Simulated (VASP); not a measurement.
Wanted: the native input for a VASP 6.6.1 run.

* Task: single point
* Functional: r2SCAN
* Potentials or basis: VASP PAW PBE potentials, release 64 (Al, P)
* Cutoff: 550 eV
* k mesh: 4 × 4 × 4
* Occupations: gaussian, width 0.01 eV
* Spin: no spin polarisation
* Dipole correction: no
* Further INCAR settings: ALGO = Normal; EDIFF = 1e-06; NBANDS = 11

AlP:

```
Al P
1.0
     0.00000    2.73926    2.73926
     2.73926    0.00000    2.73926
     2.73926    2.73926    0.00000
Al P
1 1
Direct
  0.00000 0.00000 0.00000
  0.25000 0.25000 0.25000
```

The input as run:

POSCAR

```
AlP
1.0
    0.0000000000      2.7392572093      2.7392572093
    2.7392572093      0.0000000000      2.7392572093
    2.7392572093      2.7392572093      0.0000000000
Al P
1 1
Direct
    0.0000000000      0.0000000000      0.0000000000
    0.2500000000      0.2500000000      0.2500000000
```

INCAR.step1

```
PREC = Accurate
ENCUT = 550
ISMEAR = 0
SIGMA = 0.01
LREAL = False
LASPH = True
NELM = 120
NBANDS = 11
GGA = PE
ALGO = Normal
EDIFF = 1E-5
LWAVE = True
LCHARG = False
GGA_COMPAT = False
```

INCAR.step2

```
PREC = Accurate
ENCUT = 550
EDIFF = 1E-6
ISMEAR = 0
SIGMA = 0.01
LREAL = False
LASPH = True
NELM = 120
ALGO = Normal
ISIF = 2
LWAVE = False
LCHARG = False
METAGGA = R2SCAN
LMIXTAU = True
NBANDS = 11
ISTART = 1
GGA_COMPAT = False
```

KPOINTS

```
Automatic mesh
0
Gamma
  4 4 4
```

Potentials or basis: VASP PAW PBE potentials, release 64 (Al, P).

Run with:

```sh
$ cat potpaw_PBE.64/Al/POTCAR potpaw_PBE.64/P/POTCAR > POTCAR
$ cp INCAR.step1 INCAR
$ mpirun -np 1 vasp_std > vasp.out
$ cp INCAR.step2 INCAR
$ mpirun -np 1 vasp_std > vasp.out
```

Results of the run:

The pressure is 0.1 GPa and the band gap on the k mesh is 1.91 eV, indirect (least direct gap 3.91 eV).

Caveat: the k points lie up to 0.50 Å⁻¹ apart; the PAW data sets were made with another functional, which shifts forces and pressure a little.

Run time: 31 s on 1 thread of Intel Xeon 8259CL, with other jobs on the host, peak memory 0.17 GiB.
